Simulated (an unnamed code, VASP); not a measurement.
**One calculation of KSiH, two programs**

```
CELL_PARAMETERS angstrom
3.46165 0.00000 0.00000
-1.73082 2.99787 0.00000
0.00000 0.00000 5.60261
ATOMIC_POSITIONS crystal
K 0.00000 0.00000 0.00000
Si 0.33333 0.66667 0.50000
H 0.66667 0.33333 0.50000
```

Change from the starting cell: species swapped into the EuAlSi type (P-6m2, No. 187).

Alike in both runs: functional PBE; k mesh 12 × 12 × 10; occupations gaussian, width 0.1 eV; no spin polarisation.

The unnamed code relaxed the structure, and its values are those at the end. VASP's run is a single point on that final structure, the one shown.

|  | VASP | unnamed code |
| --- | --- | --- |
| version | VASP 6.6.1 | unnamed code |
| potentials or method | VASP PAW PBE potentials, release 64 (K_sv, Si, H) | scalar-relativistic, plane waves, PAW |
| plane-wave cutoff (eV) | 500 | 420 |
| valence electrons in the cell | 14 | 14 |

|  | VASP | unnamed code | unnamed code less VASP |
| --- | --- | --- | --- |
| gap on the k mesh at the Fermi level (eV) | none | none | - |
| pressure (GPa) | 0.0 | 0.0 | 0.00 |

A gap of «none» marks a metal or a gap that the smearing closes. With one functional, cell and mesh, what is left measures potentials, basis and numerics.

Run times:

|  | unnamed code | VASP |
| --- | --- | --- |
| wall time | 147 s | not given |
| run on | 1 thread | 1 core |
| processor | Intel Xeon at 2.7 GHz | virtual AMD Turin |
| launch command | `dft run input.yaml --threads 1 --pin off --max-ram 2560MiB --backend cpu --events-out ev --progress --plain --runs-dir out` | `mpirun -np 1 vasp_std > vasp.out` |

Each time is that of a single run on a shared host, so it is rough. The unnamed code's time covers its whole relaxation, of 12 steps. The unnamed code was a development build. These times show the scale of the cost.
